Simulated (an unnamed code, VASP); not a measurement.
## Two plane-wave programs on Si4NiPt3

```
Si Ni Pt
1.0
     4.78470    0.00000    0.00000
     0.00000    4.78470    0.00000
     0.00000    0.00000    4.94292
Si Ni Pt
4 1 3
Direct
  0.00000 0.00000 0.14652
  0.50000 0.50000 0.17038
  0.50000 0.00000 0.83486
  0.00000 0.50000 0.83486
  0.00000 0.00000 0.67339
  0.50000 0.50000 0.68051
  0.50000 0.00000 0.32974
  0.00000 0.50000 0.32974
```

Alike in both runs: task single point; functional PBE; k mesh 4 × 4 × 4; occupations gaussian, width 0.2 eV; no spin polarisation.

|  | VASP | unnamed code |
| --- | --- | --- |
| version | VASP 6.6.1 | unnamed code |
| potentials or method | VASP PAW PBE potentials, release 64 (Si, Ni, Pt) | scalar-relativistic, plane waves, PAW |
| plane-wave cutoff (eV) | 520 | 420 |
| valence electrons in the cell | 56 | 88 |

VASP gave:

* gap on the k mesh at the Fermi level (eV): none
* pressure (GPa): -0.1
* traceless stress, the component that is largest in VASP (GPa): 0.13
* rms of the force components (eV/Å): 0.033

**Question.** What did the unnamed code give for the same quantities?

**Answer.** gap on the k mesh at the Fermi level (eV): none; pressure (GPa): 0.0; traceless stress, the component that is largest in VASP (GPa): 0.07; rms of the force components (eV/Å): 0.032.

Atom by atom the forces differ by 0.005 eV/Å (rms over components). A gap of «none» marks a metal or a gap that the smearing closes. VASP's potentials hold 56 valence electrons a cell and the unnamed code's 88, so a difference there can come from the potentials and not from the codes.

Neither program's run includes spin-orbit coupling.

Time and hardware:

- unnamed code: 3.2 s of wall time on 4 threads of an Intel Xeon Platinum 8175M (Skylake/Cascade Lake), started by `dft run input.yaml --threads 4 --pin off --max-ram 8192MiB --backend cpu --events-out ev --progress --plain --runs-dir out`.

Each run was timed once on a shared host, so it is rough. A run may also have computed things that aren't shown. The unnamed code was a development build.
